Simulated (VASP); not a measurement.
Set up this calculation in VASP 6.6.1, as the native input.

- Task: single point
- Functional: PBEsol
- Potentials or basis: VASP PAW PBE potentials, release 64 (Cr_pv)
- Cutoff: 520 eV
- k mesh: 18 × 18 × 10
- Occupations: gaussian, width 0.1 eV
- Spin: no spin polarisation
- Dipole correction: no
- Further INCAR settings: ALGO = Normal; EDIFF = 1e-07; NBANDS = 19

The structure of Cr lies in POSCAR:

```
Cr
1.0
    2.4094096067      0.0000000000      0.0000000000
   -1.2047048034      2.0866099275      0.0000000000
    0.0000000000      0.0000000000      4.2939730151
Cr
2
Direct
    0.3333333333      0.6666666667      0.2500000000
    0.6666666667      0.3333333333      0.7500000000
```

This isn't the form of Cr at room conditions, which is bcc.

One way to write it, as run:

INCAR

```
PREC     = Accurate       # precision mode
ENCUT    = 520            # plane-wave cutoff, eV
EDIFF    = 1E-7           # SCF threshold, eV
ISMEAR   = 0              # smearing method
SIGMA    = 0.1            # smearing width, eV
LREAL    = F              # projectors in reciprocal space
LASPH    = T              # aspherical terms in the spheres
NELM     = 100            # most SCF steps
ALGO     = Normal         # electronic algorithm
ISIF     = 2              # what is computed and relaxed
LWAVE    = F              # write WAVECAR
LCHARG   = F              # write CHGCAR
GGA      = PS             # functional
NBANDS   = 19             # bands
```

KPOINTS

```
regular mesh
0
Gamma
  18 18 10
```

Potentials or basis: VASP PAW PBE potentials, release 64 (Cr_pv).

The run is started by

```console
$ cat potpaw_PBE.64/Cr_pv/POTCAR > POTCAR
$ mpirun -np 1 vasp_std > vasp.out
```

It gave:

```yaml
Pressure: 17.6 GPa
Band_gap_on_the_k_mesh: zero (bands 12 and 13 overlap by 1.45 eV)
```

Caveat: the cell stands under pressure; the PAW data sets were made with another functional, which shifts forces and pressure a little; the run has no spin polarisation.

Run time: 110 s on 1 thread of Intel Xeon 8259CL (shared host), peak memory 0.19 GiB.
